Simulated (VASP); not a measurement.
# CsI (Pm-3m) in VASP: notebook, part 2 of 2

VASP 6.6.1.

**3. Single point, RPBE**

This run uses another cell than the first one, of 57.61 Å³/atom.

File INCAR:

```
  PREC = Accurate
  ENCUT = 500
  EDIFF = 1E-6
  ISMEAR = -1
  SIGMA = 0.05
  LREAL = F
  LASPH = T
  NELM = 120
  ALGO = Normal
  ISIF = 2
  LWAVE = F
  LCHARG = T
  GGA = RP
  LELF = T
  LVHAR = T
  NBANDS = 15
  GGA_COMPAT = F
```

File KPOINTS:

```
regular mesh
0
Gamma
  6 6 6
```

File POSCAR:

```
CsI
1.0
    4.8659545729      0.0000000000      0.0000000000
    0.0000000000      4.8659545729      0.0000000000
    0.0000000000      0.0000000000      4.8659545729
Cs I
1 1
Direct
    0.0000000000      0.0000000000      0.0000000000
    0.5000000000      0.5000000000      0.5000000000
```

Potentials or basis: VASP PAW PBE potentials, release 64 (Cs_sv, I).

Started as:

```bash
$ cat potpaw_PBE.64/Cs_sv/POTCAR potpaw_PBE.64/I/POTCAR > POTCAR
$ mpirun -np 1 vasp_std > vasp.out
```

OUTCAR:

```text
PREC = Accurate
   ENCUT = 500
   EDIFF = 1E-6
   ISMEAR = -1
   LREAL = F
   LASPH = T
   NELM = 120
   ISIF = 2
   GGA = RP

 ion  position               nearest neighbor table
   1  0.000  0.000  0.000-
   2  0.500  0.500  0.500-

  LATTYP: Found a simple cubic cell.
 ALAT       =     4.8659545729

  Lattice vectors:

 A1 = (   4.8659545729,   0.0000000000,   0.0000000000)
 A2 = (   0.0000000000,   4.8659545729,   0.0000000000)
 A3 = (   0.0000000000,   0.0000000000,   4.8659545729)

Analysis of symmetry for initial positions (statically):
=====================================================================
 Subroutine PRICEL returns:
 Original cell was already a primitive cell.

 Routine SETGRP: Setting up the symmetry group for a
 simple cubic supercell.

 Subroutine GETGRP returns: Found 48 space group operations
 (whereof 48 operations were pure point group operations)
 out of a pool of 48 trial point group operations.

The static configuration has the point symmetry O_h .

[... 163 lines left out ...]
  band No.  band energies     occupation
      1     -20.8035      2.00000
      2     -10.4130      2.00000
      3      -7.5374      2.00000
      4      -7.5374      2.00000
      5      -7.5374      2.00000
      6      -0.1512      2.00000
      7      -0.1512      2.00000
      8      -0.1512      2.00000
      9       3.5781      0.00000
     10       4.5179      0.00000
     11       4.5179      0.00000
     12       7.3241      0.00000
     13       7.3241      0.00000
     14       7.3241      0.00000
[... 329 lines left out ...]
      2     -10.2588      2.00000
      3      -7.6738      2.00000
      4      -7.6738      2.00000
      5      -7.6738      2.00000
      6      -0.9269      2.00000
      7      -0.9269      2.00000
      8      -0.9269      2.00000
      9       6.7739      0.00000
     10       6.7739      0.00000
     11       6.7739      0.00000
     12       7.0922      0.00000
     13       7.0922      0.00000
     14       7.0922      0.00000
     15       8.7641      0.00000

------------------------ aborting loop because EDIFF is reached ----------------------------------------

  FORCE on cell =-STRESS in cart. coord.  units (eV):
  Direction    XX          YY          ZZ          XY          YZ          ZX
  --------------------------------------------------------------------------------------
  -------------------------------------------------------------------------------------
  Total        0.0206563      0.0206563      0.0206563     -0.0000000     -0.0000000     -0.0000000
  in kB        0.2872499      0.2872499      0.2872499     -0.0000000     -0.0000000     -0.0000000
  external PRESSURE =       0.2872499 kB  Pullay stress =       0.0000000 kB

 VOLUME and BASIS-vectors are now :
 -----------------------------------------------------------------------------
  energy-cutoff  :      500.00
  volume of cell :      115.21
      direct lattice vectors                 reciprocal lattice vectors
     4.865954573  0.000000000  0.000000000     0.205509522  0.000000000  0.000000000
     0.000000000  4.865954573  0.000000000     0.000000000  0.205509522  0.000000000
     0.000000000  0.000000000  4.865954573     0.000000000  0.000000000  0.205509522

 POSITION                                       TOTAL-FORCE (eV/Angst)
 -----------------------------------------------------------------------------------
      0.00000      0.00000      0.00000         0.000000      0.000000      0.000000
      2.43298      2.43298      2.43298         0.000000      0.000000      0.000000
 -----------------------------------------------------------------------------------
    total drift:                               -0.000000      0.000000      0.000000

  FREE ENERGIE OF THE ION-ELECTRON SYSTEM (eV)
  ---------------------------------------------------
  free  energy   TOTEN  =        -5.0817807725 eV

  energy  without entropy=       -5.0817807725  energy(sigma->0) =       -5.08178077
```

It took 40 s on 1 thread of AMD EPYC 7R43 (Zen 3), shared host; peak memory 0.18 GiB.

What came out:

```yaml
Free_energy: -5.0818 eV
Pressure: 0.0 GPa
Band_gap_on_the_k_mesh: 3.63 eV (least direct gap 3.73 eV)
```

Caveat: the PAW data sets were made with another functional, which shifts forces and pressure a little; spin-orbit coupling is left out, which moves the levels of the heavy elements.

**4. Relaxation of cell and atoms, RPBE**

This run uses another cell than the first one, of 47.62 Å³/atom.

File INCAR:

```
SYSTEM = CsI
ALGO = Normal
EDIFF = 1E-7
EDIFFG = -0.01
ENCUT = 500
GGA = RP
GGA_COMPAT = .FALSE.
IBRION = 2
ISIF = 3
ISMEAR = -1
LASPH = .TRUE.
LCHARG = .FALSE.
LREAL = .FALSE.
LWAVE = .FALSE.
NELM = 120
NELMIN = 4
NSW = 60
PREC = Accurate
SIGMA = 0.05
```

File KPOINTS:

```
k-points
0
G
  6 6 6
  0 0 0
```

File POSCAR:

```
CsI
1.0
    4.5667000000      0.0000000000      0.0000000000
    0.0000000000      4.5667000000      0.0000000000
    0.0000000000      0.0000000000      4.5667000000
Cs I
1 1
Direct
    0.0000000000      0.0000000000      0.0000000000
    0.5000000000      0.5000000000      0.5000000000
```

Started as:

```bash
$ cat potpaw_PBE.64/Cs_sv/POTCAR potpaw_PBE.64/I/POTCAR > POTCAR
$ mpirun -np 1 vasp_std > vasp.out
```

Run time: 2 min. Hardware: 1 thread of AMD EPYC 7R43 (Zen 3), shared host; peak memory 0.18 GiB.

It converged, with:

```
Free energy                           : -5.0806 eV
Relaxed volume                        : 57.61 Å³/atom
Relaxed cell                          : a = 4.866 Å, b = 4.866 Å, c = 4.866 Å, α = 90.00°, β = 90.00°, γ = 90.00°
Space group after relaxing (to 0.1 Å) : Pm-3m (No. 221)
Energy gained by relaxing             : 54.9 meV/atom
Ionic steps                           : 4
Pressure after relaxing               : 0.0 GPa
Band gap on the k mesh                : 3.63 eV (least direct gap 3.73 eV)
```

Step by step:
```
step  energy change (eV)  largest force (eV/Å)  pressure (GPa)  volume (Å³)
   1              0.0000                0.0000            2.08        95.24
   2             -0.0797                0.0000            0.92       104.01
   3             -0.1082                0.0000            0.19       112.69
   4             -0.1099                0.0000            0.03       115.22
```

Final structure:
```
CELL_PARAMETERS angstrom
4.86607 0.00000 0.00000
0.00000 4.86607 0.00000
0.00000 0.00000 4.86607
ATOMIC_POSITIONS crystal
Cs 0.00000 0.00000 0.00000
I 0.50000 0.50000 0.50000
```

Levels at points of the mesh, in eV from the valence-band top:
| k point | band 5 | band 6 | band 7 | band 8 | band 9 | band 10 | band 11 | band 12 |
| --- | --- | --- | --- | --- | --- | --- | --- | --- |
| (0.00, 0.00, 0.00) | -7.48 | -0.10 | -0.10 | -0.10 | 3.63 | 4.57 | 4.57 | 7.38 |
| (0.50, 0.00, 0.00) | -7.45 | -1.09 | -0.15 | -0.15 | 5.37 | 5.99 | 6.10 | 7.05 |
| (0.50, 0.50, 0.00) | -7.44 | -0.68 | -0.68 | 0.00 | 4.44 | 5.00 | 6.11 | 6.11 |
| (0.50, 0.50, 0.50) | -7.62 | -0.87 | -0.87 | -0.87 | 6.83 | 6.83 | 6.83 | 7.15 |

Caveat: the volume moved by over 15 % at a fixed basis, so the end points are rough; the PAW data sets were made with another functional, which shifts forces and pressure a little; spin-orbit coupling is left out, which moves the levels of the heavy elements. RPBE and its kin give volumes clearly too large for solids.

**5. Summary**

```tsv
task	level	cell	gap on the mesh (eV)	pressure (GPa)
single point	PBE	a = 4.666 Å, 2 atoms	3.68	0.0
single point	RPBE	a = 4.866 Å, 2 atoms	3.63	0.0
relaxation of cell and atoms	RPBE	relaxed from a = 4.567 Å, 2 atoms	3.63	0.0
```

Alike in all rows: potentials or basis VASP PAW PBE potentials, release 64 (Cs_sv, I); no spin polarisation; k mesh 6 × 6 × 6; cutoff (eV) 500; smearing fermi-dirac 0.05 eV.

Caveats: spin-orbit coupling is left out, which moves the levels of the heavy elements; the PAW data sets were made with another functional, which shifts forces and pressure a little (at least some runs); the volume moved by over 15 % at a fixed basis, so the end points are rough (at least some runs).

Absolute energies hang on the potentials; compare differences alone.
